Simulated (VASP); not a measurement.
# C (Cmme) in VASP: notebook, part 2 of 2

VASP 6.6.1. The steps go on from the part before.

### Step 3. Single point, LDA

Input file INCAR:

```
SYSTEM = C
PREC = Accurate
ENCUT = 600
EDIFF = 1E-6
ISMEAR = 0
SIGMA = 0.01
LREAL = .False.
LASPH = .True.
NELM = 120
ALGO = Normal
ISIF = 2
LWAVE = .False.
LCHARG = .False.
NBANDS = 16
GGA_COMPAT = .False.
```

Input file KPOINTS:

```
regular mesh
0
Gamma
  9 9 3
  0 0 0
```

Input file POSCAR:

```
C
1.0
    1.2280479700     -2.1270618200      0.0000000000
    1.2280479700      2.1270618200      0.0000000000
    0.0000000000      0.0000000000      7.1732677600
C
4
Direct
    0.0833794600      0.9166205400      0.7531376000
    0.5833794600      0.4166205400      0.2468624000
    0.9166205400      0.0833794600      0.2468624000
    0.4166205400      0.5833794600      0.7531376000
```

Potentials or basis: VASP PAW LDA potentials, release 64 (C).

Command:

```bash
$ cat potpaw_LDA.64/C/POTCAR > POTCAR
$ mpirun -np 1 vasp_std > vasp.out
```

OUTCAR:

```text
SYSTEM = C
   PREC = Accurate
   ENCUT = 600
   EDIFF = 1E-6
   ISMEAR = 0
   LREAL = .False.
   LASPH = .True.
   NELM = 120
   ISIF = 2

 ion  position               nearest neighbor table
   1  0.083  0.917  0.753-   4 1.42   4 1.42   4 1.42
   2  0.583  0.417  0.247-   3 1.42   3 1.42   3 1.42
   3  0.917  0.083  0.247-   2 1.42   2 1.42   2 1.42
   4  0.417  0.583  0.753-   1 1.42   1 1.42   1 1.42

  LATTYP: Found a hexagonal cell.
 ALAT       =     2.4561135566
 C/A-ratio  =     2.9205765918
[... 647 lines left out ...]
     15      16.5171      0.00000
     16      16.5182      0.00000

 [... further k-points ...]
[... 5 lines left out ...]
  --------------------------------------------------------------------------------------
  -------------------------------------------------------------------------------------
  Total       -1.0212588     -1.0960947     -0.4247151      0.0000000     -0.0000000      0.0000000
  in kB      -43.6620277    -46.8614981    -18.1579065      0.0000000     -0.0000000      0.0000000
  external PRESSURE =     -36.2271441 kB  Pullay stress =       0.0000000 kB

 VOLUME and BASIS-vectors are now :
 -----------------------------------------------------------------------------
  energy-cutoff  :      600.00
  volume of cell :       37.48
      direct lattice vectors                 reciprocal lattice vectors
     1.228047970 -2.127061820  0.000000000     0.407150219 -0.235066041  0.000000000
     1.228047970  2.127061820  0.000000000     0.407150219  0.235066041  0.000000000
     0.000000000  0.000000000  7.173267760     0.000000000  0.000000000  0.139406479

 POSITION                                       TOTAL-FORCE (eV/Angst)
 -----------------------------------------------------------------------------------
      1.22805      1.77236      5.40246         0.000000      0.029978     -0.000842
      1.22805     -0.35471      1.77081         0.000000      0.029978      0.000842
      1.22805     -1.77236      1.77081         0.000000     -0.029978      0.000842
      1.22805      0.35471      5.40246         0.000000     -0.029978     -0.000842
 -----------------------------------------------------------------------------------
    total drift:                                0.000000      0.000000      0.000000

  FREE ENERGIE OF THE ION-ELECTRON SYSTEM (eV)
  ---------------------------------------------------
  free  energy   TOTEN  =       -40.4241763437 eV

  energy  without entropy=      -40.4241763437  energy(sigma->0) =      -40.42417634
```

Wall time 16 s (1 thread of Intel Xeon Platinum 8488C (Sapphire Rapids), shared host); peak memory 0.14 GiB.

Results:

```
Free energy   : -40.4242 eV
Pressure      : -3.6 GPa
Largest force : 0.030 eV/Å
```

Forces in eV/Å, atoms in the order of the input:
```
C    0.000  0.030 -0.001
C    0.000  0.030  0.001
C    0.000 -0.030  0.001
C    0.000 -0.030 -0.001
```

Stress tensor (GPa, compression positive):
```
-4.37  0.00  0.00
 0.00 -4.69  0.00
 0.00  0.00 -1.82
```

Caveat: the cell stands under tension.

### Step 4. Single point, LDA

Input file INCAR:

```
SYSTEM = C
PREC = Accurate
ENCUT = 600
EDIFF = 1E-6
ISMEAR = 0
SIGMA = 0.05
LREAL = .FALSE.
LASPH = .TRUE.
NELM = 120
ALGO = Normal
ISIF = 2
LWAVE = .FALSE.
LCHARG = .FALSE.
GGA = CA
NBANDS = 16
GGA_COMPAT = .FALSE.
```

Input file KPOINTS:

```
regular mesh
0
G
  9 9 3
  0 0 0
```

POSCAR is that of step 3.

Command:

```bash
$ cat potpaw_LDA.64/C/POTCAR > POTCAR
$ mpirun -np 1 vasp_std > vasp.out
```

Run time: 16 s. Hardware: 1 thread of Intel Xeon Platinum 8488C (Sapphire Rapids), shared host; peak memory 0.15 GiB.

The run converged. Its results:

| Item | Value |
| --- | --- |
| Free energy | -40.4242 eV |
| Pressure | -3.6 GPa |
| Largest force | 0.030 eV/Å |

Forces in eV/Å, atoms in the order of the input:
```
C    0.000  0.030 -0.001
C    0.000  0.030  0.001
C    0.000 -0.030  0.001
C    0.000 -0.030 -0.001
```

Stress tensor (GPa, compression positive):
```
-4.37  0.00  0.00
 0.00 -4.68  0.00
 0.00  0.00 -1.81
```

Caveat: the cell stands under tension.

### Step 5. Single point, LDA

Input file INCAR:

```
SYSTEM = C
  PREC = Accurate
  ENCUT = 600
  EDIFF = 1E-6
  ISMEAR = 0
  SIGMA = 0.1
  LREAL = .False.
  LASPH = .True.
  NELM = 120
  ALGO = Normal
  ISIF = 2
  LWAVE = .False.
  LCHARG = .False.
  NBANDS = 16
  GGA_COMPAT = .False.
```

Input file KPOINTS:

```
regular mesh
0
Gamma
  9 9 3
  0 0 0
```

POSCAR is that of step 4.

Potentials or basis: VASP PAW LDA potentials, release 64 (C).

Command:

```bash
$ cat potpaw_LDA.64/C/POTCAR > POTCAR
$ mpirun -np 1 vasp_std > vasp.out
```

OUTCAR:

```text
SYSTEM = C
   PREC = Accurate
   ENCUT = 600
   EDIFF = 1E-6
   ISMEAR = 0
   LREAL = .False.
   LASPH = .True.
   NELM = 120
   ISIF = 2

 ion  position               nearest neighbor table
   1  0.083  0.917  0.753-   4 1.42   4 1.42   4 1.42
   2  0.583  0.417  0.247-   3 1.42   3 1.42   3 1.42
   3  0.917  0.083  0.247-   2 1.42   2 1.42   2 1.42
   4  0.417  0.583  0.753-   1 1.42   1 1.42   1 1.42

  LATTYP: Found a hexagonal cell.
 ALAT       =     2.4561135566
 C/A-ratio  =     2.9205765918

  Lattice vectors:

 A1 = (   1.2280479700,  -2.1270618200,   0.0000000000)
 A2 = (   1.2280479700,   2.1270618200,   0.0000000000)
 A3 = (   0.0000000000,   0.0000000000,   7.1732677600)

Analysis of symmetry for initial positions (statically):
=====================================================================
 Subroutine PRICEL returns:
 Original cell was already a primitive cell.

 Routine SETGRP: Setting up the symmetry group for a
 hexagonal supercell.

[... 166 lines left out ...]
  ext. energy  EPLUGINS =         0.00000000
  ---------------------------------------------------
  free energy    TOTEN  =       -40.42450687 eV

  energy without entropy =      -40.42339867  energy(sigma->0) =      -40.42395277

 E-fermi :   4.0306     XC(G=0): -10.3394

 val. band max:        3.9531846487   @ k =   0.3333   0.3333   0.3333
 cond. band min:       4.1093087996   @ k =   0.3333   0.3333   0.3333
 fundamental gap:      0.1561241509
 Fermi energy:         4.0306172371

 k-point     1 :       0.0000    0.0000    0.0000
  band No.  band energies     occupation
      1     -15.4308      2.00000
      2     -15.2414      2.00000
      3      -4.3673      2.00000
      4      -2.9097      2.00000
      5       1.0148      2.00000
      6       1.0212      2.00000
[... 433 lines left out ...]
      3      -7.6662      2.00000
      4      -7.5858      2.00000
      5      -5.1421      2.00000
      6      -5.0845      2.00000
[... 8 lines left out ...]
     15      16.5171      0.00000
     16      16.5183      0.00000

 [... further k-points ...]
[... 5 lines left out ...]
  --------------------------------------------------------------------------------------
  -------------------------------------------------------------------------------------
  Total       -1.0259169     -1.0926116     -0.4198798      0.0000000     -0.0000000      0.0000000
  in kB      -43.8611784    -46.7125856    -17.9511844      0.0000000     -0.0000000      0.0000000
  external PRESSURE =     -36.1749828 kB  Pullay stress =       0.0000000 kB

 VOLUME and BASIS-vectors are now :
 -----------------------------------------------------------------------------
  energy-cutoff  :      600.00
  volume of cell :       37.48
      direct lattice vectors                 reciprocal lattice vectors
     1.228047970 -2.127061820  0.000000000     0.407150219 -0.235066041  0.000000000
     1.228047970  2.127061820  0.000000000     0.407150219  0.235066041  0.000000000
     0.000000000  0.000000000  7.173267760     0.000000000  0.000000000  0.139406479

 POSITION                                       TOTAL-FORCE (eV/Angst)
 -----------------------------------------------------------------------------------
      1.22805      1.77236      5.40246         0.000000      0.028118     -0.001038
      1.22805     -0.35471      1.77081         0.000000      0.028118      0.001038
      1.22805     -1.77236      1.77081         0.000000     -0.028118      0.001038
      1.22805      0.35471      5.40246         0.000000     -0.028118     -0.001038
 -----------------------------------------------------------------------------------
    total drift:                                0.000000      0.000000      0.000000

  FREE ENERGIE OF THE ION-ELECTRON SYSTEM (eV)
  ---------------------------------------------------
  free  energy   TOTEN  =       -40.4245068716 eV

  energy  without entropy=      -40.4233986710  energy(sigma->0) =      -40.42395277
```

stdout:

```text
POSCAR found type information on POSCAR C
 POSCAR found :  1 types and       4 ions
 scaLAPACK will be used
 LDA part: xc-table for (Slater(with rela. corr.)+CA(PZ))
 , standard interpolation
 POSCAR, INCAR and KPOINTS ok, starting setup
 FFT: planning ... GRIDC
 FFT: planning ... GRID_SOFT
 FFT: planning ... GRID
 WAVECAR not read
 entering main loop
```

Wall time 14 s (1 thread of Intel Xeon Platinum 8488C (Sapphire Rapids), shared host); peak memory 0.15 GiB.

Results:

```yaml
Free_energy: -40.4245 eV
Pressure: -3.6 GPa
Largest_force: 0.028 eV/Å
```

Forces in eV/Å, atoms in the order of the input:
```
C    0.000  0.028 -0.001
C    0.000  0.028  0.001
C    0.000 -0.028  0.001
C    0.000 -0.028 -0.001
```

Stress tensor (GPa, compression positive):
```
-4.39  0.00  0.00
 0.00 -4.67  0.00
 0.00  0.00 -1.80
```

Caveat: the cell stands under tension.

### Step 6. Overview

| k mesh | smearing | pressure (GPa) | largest force (eV/Å) |
| --- | --- | --- | --- |
| 6 × 6 × 2, shifted | gaussian 0.1 eV | -3.7 | 0.02 |
| 9 × 9 × 3 | gaussian 0.01 eV | -3.6 | 0.03 |
| 9 × 9 × 3 | gaussian 0.05 eV | -3.6 | 0.03 |
| 9 × 9 × 3 | gaussian 0.1 eV | -3.6 | 0.03 |

Alike in all rows: task single point; level LDA; potentials or basis VASP PAW LDA potentials, release 64 (C); no spin polarisation; cell as given; cutoff (eV) 600.

Caveats: the cell stands under tension.

Absolute energies hang on the potentials; compare differences alone.
